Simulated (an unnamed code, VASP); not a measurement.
## One calculation of CuGe4, two programs

INCAR

```
SYSTEM = CuGe4
PREC = Accurate
ENCUT = 520
EDIFF = 1E-6
ISMEAR = 0
SIGMA = 0.1
LREAL = .False.
LASPH = .True.
NELM = 100
ALGO = Normal
ISIF = 2
LWAVE = .False.
LCHARG = .True.
LDIPOL = .True.
IDIPOL = 3
DIPOL = 0.5 0.5 0.328
GGA = PE
IVDW = 12
LELF = .True.
LVHAR = .True.
LVACPOTAV = .True.
NBANDS = 42
```

File KPOINTS:

```
Automatic mesh
0
Gamma
  9 9 1
  0 0 0
```

POSCAR

```
CuGe4
1.0
    4.0303587933      0.0000000000      0.0000000000
   -2.0151793967      3.4903931014      0.0000000000
    0.0000000000      0.0000000000     21.5984134729
Ge Cu
4 1
Direct
    0.3333333333      0.6666666667      0.1851987881
    0.0000000000      0.0000000000      0.2232892499
    0.0000000000      0.0000000000      0.3443139757
    0.6666666667      0.3333333333      0.3795840599
    0.8888888889      0.4444444444      0.5092232115
```

Input for the unnamed code:

```yaml
crystal:
  lattice:
    - [4.0303587933, 0.0, 0.0]
    - [-2.0151793967, 3.4903931014, 0.0]
    - [0.0, 0.0, 21.5984134729]
  atoms:
    - { symbol: Ge, position: [0.3333333333, 0.6666666667, 0.1851987881] }
    - { symbol: Ge, position: [0.0, 0.0, 0.2232892499] }
    - { symbol: Ge, position: [0.0, 0.0, 0.3443139757] }
    - { symbol: Ge, position: [0.6666666667, 0.3333333333, 0.3795840599] }
    - { symbol: Cu, position: [0.8888888889, 0.4444444444, 0.5092232115] }
basis:
  ecutwfc: 420
kpoints:
  mp_grid: { grid: [9, 9, 1] }
hamiltonian:
  xc: pbe
  pseudopotentials: { kind: paw, paw: { folder: soft_1 } }
  dispersion: d3bj
scf:
  occupations: { method: gaussian, width: 0.1 }
output:
  forces: true
  eigenvalues: true
  write_density: true
  write_potential: true
  elf: true
  volumetric_format: npy
efield:
  axis: 3
  dipole_correction: true
  ramp_width: 0.04
```

Alike in both runs: task single point; functional PBE; dispersion D3(BJ); k mesh 9 × 9 × 1; occupations gaussian, width 0.1 eV; no spin polarisation.

|  | VASP | unnamed code |
| --- | --- | --- |
| version | VASP 6.6.1 | unnamed code |
| potentials or method | VASP PAW PBE potentials, release 64 (Ge_d, Cu) | scalar-relativistic, plane waves, PAW |
| plane-wave cutoff (eV) | 520 | 420 |
| valence electrons in the cell | 67 | 75 |

The unnamed code gave:

- gap on the k mesh at the Fermi level (eV): none
- rms of the force components (eV/Å): 0.332
- work function, face that differs most (eV): 4.35

Question: Estimate VASP's values.

Answer: gap on the k mesh at the Fermi level (eV): none; rms of the force components (eV/Å): 0.329; work function, face that differs most (eV): 4.34.

Atom by atom the forces differ by 0.002 eV/Å (rms over components). A gap of «none» marks a metal or a gap that the smearing closes. VASP's potentials hold 67 valence electrons a cell and the unnamed code's 75, so a difference there can come from the potentials and not from the codes. The unnamed code's warnings: xc potential rough in thin density.

Cost of the runs:

|  | unnamed code | VASP |
| --- | --- | --- |
| wall time | 54 s | not given |
| run on | 1 thread | 1 core |
| processor | Arm Neoverse V1 | Intel Xeon 6975P-C (Granite Rapids) |
| launch command | `dft run input.yaml --threads 1 --pin off --max-ram 3072MiB --backend cpu --events-out ev --progress --plain --runs-dir out` | `mpirun -np 1 vasp_std > vasp.out` |

Each time is that of a single run on a shared host, so it is rough. A time includes anything else that the run computed. The unnamed code was a development build. These times show the scale of the cost.
